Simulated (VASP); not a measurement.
# WS (P6_3/mmc) in VASP: single point with r2SCAN

Aim: the single point of WS with r2SCAN.

Program: VASP 6.6.1. These are calculated values, not measurements. Logs are shortened: lines on timing, memory, paths and dates and some standing lists are left out, and cuts for length are marked.

## (1) The cell of the first run

The structure is hexagonal, space group P6_3/mmc (No. 194). Conventional cell: a = 3.119 Å, b = 3.119 Å, c = 6.685 Å, α = 90.00°, β = 90.00°, γ = 120.00°. W (site symmetry -3m) has 6 S at 2.46 Å and 6 W at 3.12 Å within 3.2 Å. S (site symmetry -6m2) has 6 W at 2.46 Å and 6 S at 3.12 Å within 3.2 Å.

## (2) Single point, r2SCAN

Contents of POSCAR:

```
WS
1.0
    3.1187827508      0.0000000000      0.0000000000
   -1.5593913754      2.7009450911      0.0000000000
    0.0000000000      0.0000000000      6.6851322670
W S
2 2
Direct
    0.0000000000      0.0000000000      0.0000000000
    0.0000000000      0.0000000000      0.5000000000
    0.3333333333      0.6666666667      0.2500000000
    0.6666666667      0.3333333333      0.7500000000
```

Contents of INCAR.step1:

```
SYSTEM = WS
ALGO = Normal
EDIFF = 1E-4
ENCUT = 520
GGA = PE
ISMEAR = 0
LASPH = .True.
LCHARG = .False.
LREAL = .False.
LWAVE = .True.
NBANDS = 28
NELM = 100
PREC = Accurate
SIGMA = 0.1
```

Contents of INCAR.step2:

```
SYSTEM = WS
ALGO = Normal
EDIFF = 1E-6
ENCUT = 520
ISIF = 2
ISMEAR = 0
ISTART = 1
LASPH = .True.
LCHARG = .False.
LMIXTAU = .True.
LREAL = .False.
LWAVE = .False.
METAGGA = R2SCAN
NBANDS = 28
NELM = 100
PREC = Accurate
SIGMA = 0.1
```

Contents of KPOINTS:

```
k-points
0
Gamma
  18 18 8
  0 0 0
```

Potentials or basis: VASP PAW PBE potentials, release 64 (W_sv, S).

On the command line:

```sh
cat potpaw_PBE.64/W_sv/POTCAR potpaw_PBE.64/S/POTCAR > POTCAR
cp INCAR.step1 INCAR
mpirun -np 1 vasp_std > vasp.out
cp INCAR.step2 INCAR
mpirun -np 1 vasp_std > vasp.out
```

OUTCAR:

```text
SYSTEM = WS
   EDIFF = 1E-6
   ENCUT = 520
   ISIF = 2
   ISMEAR = 0
   ISTART = 1
   LASPH = .True.
   LREAL = .False.
   METAGGA = R2SCAN
   NELM = 100
   PREC = Accurate

 ion  position               nearest neighbor table
   1  0.000  0.000  0.000-   3 2.46   4 2.46   4 2.46   3 2.46   4 2.46   3 2.46   2 3.34   2 3.34

   2  0.000  0.000  0.500-   3 2.46   4 2.46   4 2.46   3 2.46   4 2.46   3 2.46   1 3.34   1 3.34

   3  0.333  0.667  0.250-   1 2.46   2 2.46   1 2.46   2 2.46   1 2.46   2 2.46
   4  0.667  0.333  0.750-   1 2.46   2 2.46   1 2.46   2 2.46   1 2.46   2 2.46

  LATTYP: Found a hexagonal cell.
 ALAT       =     3.1187827508
 C/A-ratio  =     2.1435068747

  Lattice vectors:

 A1 = (   3.1187827508,   0.0000000000,   0.0000000000)
 A2 = (  -1.5593913754,   2.7009450911,   0.0000000000)
 A3 = (   0.0000000000,   0.0000000000,   6.6851322670)

Analysis of symmetry for initial positions (statically):
=====================================================================
 Subroutine PRICEL returns:
 Original cell was already a primitive cell.

 Routine SETGRP: Setting up the symmetry group for a
 hexagonal supercell.

 Subroutine GETGRP returns: Found 24 space group operations
 (whereof 12 operations were pure point group operations)
 out of a pool of 24 trial point group operations.

The static configuration has the point symmetry D_3d.
 The point group associated with its full space group is D_6h.

Analysis of symmetry for dynamics (positions and initial velocities):
=====================================================================
 Subroutine PRICEL returns:
 Original cell was already a primitive cell.

 Routine SETGRP: Setting up the symmetry group for a
 hexagonal supercell.

 Subroutine GETGRP returns: Found 24 space group operations
 (whereof 12 operations were pure point group operations)
 out of a pool of 24 trial point group operations.

The dynamic configuration has the point symmetry D_3d.
 The point group associated with its full space group is D_6h.

 Subroutine INISYM returns: Found 24 space group operations
 (whereof 12 operations are pure point group operations),
 and found     1 'primitive' translations

----------------------------------------------------------------------------------------

                                     Primitive cell

  volume of cell :      56.3133

  direct lattice vectors                    reciprocal lattice vectors
     3.118782751  0.000000000  0.000000000     0.320637915  0.185120387  0.000000000
    -1.559391375  2.700945091  0.000000000     0.000000000  0.370240774  0.000000000
     0.000000000  0.000000000  6.685132267     0.000000000  0.000000000  0.149585672

  length of vectors
     3.118782751  3.118782751  6.685132267     0.370240774  0.370240774  0.149585672

  position of ions in fractional coordinates (direct lattice)
     0.000000000  0.000000000  0.000000000
     0.000000000  0.000000000  0.500000000
     0.333333333  0.666666667  0.250000000
     0.666666667  0.333333333  0.750000000

  ion indices of the primitive-cell ions
   primitive index   ion index
                 1           1
                 2           2
                 3           3
                 4           4

----------------------------------------------------------------------------------------

 KPOINTS: k-points

Automatic generation of k-mesh.
 Grid dimensions read from file:
 generate k-points for:   18   18    8

 Generating k-lattice:

  Cartesian coordinates                     Fractional coordinates (reciprocal lattice)
     0.017813218  0.010284466  0.000000000     0.055555556  0.000000000  0.000000000
     0.000000000  0.020568932  0.000000000     0.000000000  0.055555556  0.000000000
     0.000000000  0.000000000  0.018698209     0.000000000  0.000000000  0.125000000

  Length of vectors
     0.020568932  0.020568932  0.018698209

  Shift w.r.t. Gamma in fractional coordinates (k-lattice)
     0.000000000  0.000000000  0.000000000

 Subroutine IBZKPT returns following result:
 ===========================================

 Found    185 irreducible k-points:

 Following reciprocal coordinates:
            Coordinates               Weight
  0.000000  0.000000  0.000000      1.000000
  0.055556  0.000000  0.000000      6.000000
  0.111111  0.000000  0.000000      6.000000
  0.166667  0.000000  0.000000      6.000000
  0.222222  0.000000  0.000000      6.000000
  0.277778  0.000000  0.000000      6.000000
[... 16 lines left out ...]
  0.333333  0.111111  0.000000     12.000000
  0.388889  0.111111  0.000000     12.000000
 [... further k-points ...]
   k-points           NKPTS =    185   k-points in BZ     NKDIM =    185   number of bands    NBANDS=     28
   number of dos      NEDOS =    301   number of ions     NIONS =      4
   total plane-waves  NPLWV =  28800
   dimension x,y,z NGX =    24 NGY =   24 NGZ =   50
   dimension x,y,z NGXF=    48 NGYF=   48 NGZF=  100
   ions per type =               2   2
   NGX,Y,Z   is equivalent  to a cutoff of  12.79, 12.79, 12.43 a.u.
   NGXF,Y,Z  is equivalent  to a cutoff of  25.59, 25.59, 24.87 a.u.
 SYSTEM =  WS
   PREC   = accura    normal or accurate (medium, high low for compatibility)
   ISTART =      1    job   : 0-new  1-cont  2-samecut
   ICHARG =      0    charge: 1-file 2-atom 10-const
   ISPIN  =      1    spin polarized calculation?
   LNONCOLLINEAR =      F non collinear calculations
   LSORBIT =      F    spin-orbit coupling
   LASPH  =      T    aspherical Exc in radial PAW
   ENCUT  =  520.0 eV  38.22 Ry    6.18 a.u.   5.80  5.80 12.43*2*pi/ulx,y,z
   NELM   =    100;   NELMIN=  2; NELMDL=  0     # of ELM steps
   EDIFF  = 0.1E-05   stopping-criterion for ELM
   LREAL  =      F    real-space projection
   EDIFFG = 0.1E-04   stopping-criterion for IOM
   NSW    =      0    number of steps for IOM
   IBRION =     -1    ionic relax: 0-MD 1-quasi-New 2-CG
   NFREE  =      0    steps in history (QN), initial steepest desc. (CG)
   ISIF   =      2    stress and relaxation
   ISYM   =      2    0-nonsym 1-usesym 2-fastsym
   POTIM  = 0.5000    time-step for ionic-motion
   TEBEG  =    0.0;   TEEND  =   0.0 temperature during run
   PSTRESS=    0.0 pullay stress
   NELECT =      40.0000    total number of electrons
   NUPDOWN=      -1.0000    fix difference up-down
   EMIN   =  10.00;   EMAX   =-10.00  energy-range for DOS
   EFERMI =   0.00;   METHOD = LEGACY
   ISMEAR =     0;   SIGMA  =   0.10  broadening in eV -4-tet -1-fermi 0-gaus
   EFERMI_NEDOS =   21; number of points for ismear=-14 and -15
   IALGO  =     38    algorithm
   IMIX   =      4    mixing-type and parameters
     AMIX     =   0.40;   BMIX     =  1.00
     AMIX_MAG =   1.60;   BMIX_MAG =  1.00
  volume/ion in A,a.u.               =      14.08        95.01
  Fermi-wavevector in a.u.,A,eV,Ry     =   1.460689  2.760303 29.029573  2.133613
  Thomas-Fermi vector in A             =   2.577109
   LORBIT       =      0    0 simple, 1 ext, 2 COOP (PROOUT), +10 PAW based schemes
   METAGGA = R2SCAN    functional components
   LHFCALC =     F    Hartree Fock is set to
   AEXX    =    0.0000 exact exchange contribution
   IVDW    =     0    specifies the selected vdW correction
   LEPSILON=     F    determine dielectric tensor
   LRPA    =     F    only Hartree local field effects (RPA)
 non-spin polarized calculation
 Gauss-broadening in eV      SIGMA  =   0.10
  energy-cutoff  :      520.00
  volume of cell :       56.31
 maximum number of plane-waves:      1530
 NGX is ok and might be reduce to    24

 number of electron      39.9999996 magnetization

 Free energy of the ion-electron system (eV)
  ---------------------------------------------------
  ext. energy  EPLUGINS =         0.00000000
  ---------------------------------------------------
  free energy    TOTEN  =      -118.26556468 eV

  energy without entropy =     -118.25534971  energy(sigma->0) =     -118.26045720

 E-fermi :  12.4643     XC(G=0): -13.9419

 val. band max:       12.4623469220   @ k =   0.1667   0.1111   0.2500
 cond. band min:      12.4786293862   @ k =   0.2222   0.0000   0.0000
 fundamental gap:      0.0162824642
 Fermi energy:        12.4642777713

 k-point     1 :       0.0000    0.0000    0.0000
  band No.  band energies     occupation
      1     -64.3641      2.00000
      2     -64.3588      2.00000
      3     -28.3304      2.00000
      4     -28.1382      2.00000
      5     -27.7489      2.00000
      6     -27.7489      2.00000
[... 20 lines left out ...]
     27      16.5901      0.00000
     28      16.6542      0.00000

 k-point     2 :       0.0556    0.0000    0.0000
  band No.  band energies     occupation
      1     -64.3633      2.00000
      2     -64.3580      2.00000
      3     -28.3274      2.00000
      4     -28.1362      2.00000
      5     -27.7629      2.00000
      6     -27.7521      2.00000
[... 20 lines left out ...]
     27      16.5286      0.00000
     28      16.9598      0.00000

 k-point     3 :       0.1111    0.0000    0.0000
  band No.  band energies     occupation
      1     -64.3611      2.00000
      2     -64.3558      2.00000
      3     -28.3189      2.00000
      4     -28.1305      2.00000
      5     -27.8028      2.00000
      6     -27.7857      2.00000
[... 20 lines left out ...]
     27      16.8419      0.00000
     28      17.5895      0.00000

 k-point     4 :       0.1667    0.0000    0.0000
  band No.  band energies     occupation
      1     -64.3577      2.00000
      2     -64.3525      2.00000
      3     -28.3059      2.00000
      4     -28.1217      2.00000
      5     -27.8635      2.00000
      6     -27.8437      2.00000
[... 20 lines left out ...]
     27      17.2414      0.00000
     28      18.4199      0.00000

 k-point     5 :       0.2222    0.0000    0.0000
  band No.  band energies     occupation
      1     -64.3535      2.00000
      2     -64.3483      2.00000
      3     -28.2899      2.00000
      4     -28.1108      2.00000
      5     -27.9371      2.00000
      6     -27.9140      2.00000
[... 20 lines left out ...]
     27      17.3157      0.00000
     28      19.1589      0.00000

 k-point     6 :       0.2778    0.0000    0.0000
  band No.  band energies     occupation
      1     -64.3490      2.00000
      2     -64.3439      2.00000
      3     -28.2728      2.00000
      4     -28.0993      2.00000
      5     -28.0144      2.00000
      6     -27.9881      2.00000
[... 463 lines left out ...]
      5     -28.0224      2.00000
      6     -27.9958      2.00000
[... 20 lines left out ...]
     27      17.7784      0.00000
     28      18.4490      0.00000

 k-point    22 :       0.2778    0.1111    0.0000
  band No.  band energies     occupation
      1     -64.3437      2.00000
      2     -64.3387      2.00000
      3     -28.2525      2.00000
      4     -28.0857      2.00000
      5     -28.0842      2.00000
      6     -28.0549      2.00000
[... 20 lines left out ...]
     27      17.7958      0.00000
     28      18.2524      0.00000

 k-point    23 :       0.3333    0.1111    0.0000
  band No.  band energies     occupation
      1     -64.3405      2.00000
      2     -64.3355      2.00000
      3     -28.2403      2.00000
      4     -28.1339      2.00000
      5     -28.1037      2.00000
      6     -28.0766      2.00000
[... 20 lines left out ...]
     27      17.8880      0.00000
     28      18.0131      0.00000

 k-point    24 :       0.3889    0.1111    0.0000
  band No.  band energies     occupation
      1     -64.3383      2.00000
      2     -64.3334      2.00000
      3     -28.2327      2.00000
      4     -28.1659      2.00000
      5     -28.1346      2.00000
      6     -28.0713      2.00000
[... 20 lines left out ...]
     27      17.7051      0.00000
     28      18.1073      0.00000

 [... further k-points ...]

------------------------ aborting loop because EDIFF is reached ----------------------------------------

  FORCE on cell =-STRESS in cart. coord.  units (eV):
  Direction    XX          YY          ZZ          XY          YZ          ZX
  --------------------------------------------------------------------------------------
  -------------------------------------------------------------------------------------
  Total        2.0664311      2.0664311      1.7422718      0.0000000      0.0000000      0.0000000
  in kB       58.7923227     58.7923227     49.5696225      0.0000000      0.0000000      0.0000000
  external PRESSURE =      55.7180893 kB  Pullay stress =       0.0000000 kB

 VOLUME and BASIS-vectors are now :
 -----------------------------------------------------------------------------
  energy-cutoff  :      520.00
  volume of cell :       56.31
      direct lattice vectors                 reciprocal lattice vectors
     3.118782751  0.000000000  0.000000000     0.320637915  0.185120387  0.000000000
    -1.559391375  2.700945091  0.000000000     0.000000000  0.370240774  0.000000000
     0.000000000  0.000000000  6.685132267     0.000000000  0.000000000  0.149585672

 POSITION                                       TOTAL-FORCE (eV/Angst)
 -----------------------------------------------------------------------------------
      0.00000      0.00000      0.00000         0.000000      0.000000     -0.000000
      0.00000      0.00000      3.34257         0.000000      0.000000     -0.000000
     -0.00000      1.80063      1.67128         0.000000      0.000000      0.000000
      1.55939      0.90032      5.01385        -0.000000     -0.000000     -0.000000
 -----------------------------------------------------------------------------------
    total drift:                               -0.000000      0.000000      0.000000

  FREE ENERGIE OF THE ION-ELECTRON SYSTEM (eV)
  ---------------------------------------------------
  free  energy   TOTEN  =      -118.2655646810 eV

  energy  without entropy=     -118.2553497101  energy(sigma->0) =     -118.26045720
```

It took 13 min on 1 thread of Intel Xeon 8481C, shared host; peak memory 0.35 GiB.

Results:

```yaml
Free_energy: -118.2656 eV
Pressure: 5.6 GPa
Band_gap_on_the_k_mesh: zero (bands 20 and 21 overlap by 2.85 eV)
```

Stress tensor (GPa, compression positive):
```
5.88 0.00 0.00
0.00 5.88 0.00
0.00 0.00 4.96
```

Levels at points of the mesh, in eV from the Fermi level:
| k point | band 16 | band 17 | band 18 | band 19 | band 20 | band 21 | band 22 | band 23 | band 24 | band 25 |
| --- | --- | --- | --- | --- | --- | --- | --- | --- | --- | --- |
| (0.00, 0.00, 0.00) | -2.53 | -2.53 | -2.41 | -2.41 | -1.73 | -1.73 | -0.36 | 0.34 | 0.34 | 3.62 |
| (0.50, 0.00, 0.00) | -5.04 | -4.16 | -4.13 | -1.05 | 1.07 | 2.05 | 2.20 | 2.27 | 3.17 | 3.31 |
| (0.00, 0.00, 0.50) | -4.82 | -2.61 | -2.61 | -1.18 | -1.18 | -1.18 | -1.18 | 1.61 | 1.61 | 1.61 |
| (0.50, 0.00, 0.50) | -5.71 | -4.09 | -4.09 | 0.72 | 0.72 | 1.74 | 1.74 | 2.17 | 2.17 | 3.51 |

Caveat: the cell stands under pressure; the PAW data sets were made with another functional, which shifts forces and pressure a little; spin-orbit coupling is left out, which moves the levels of the heavy elements.
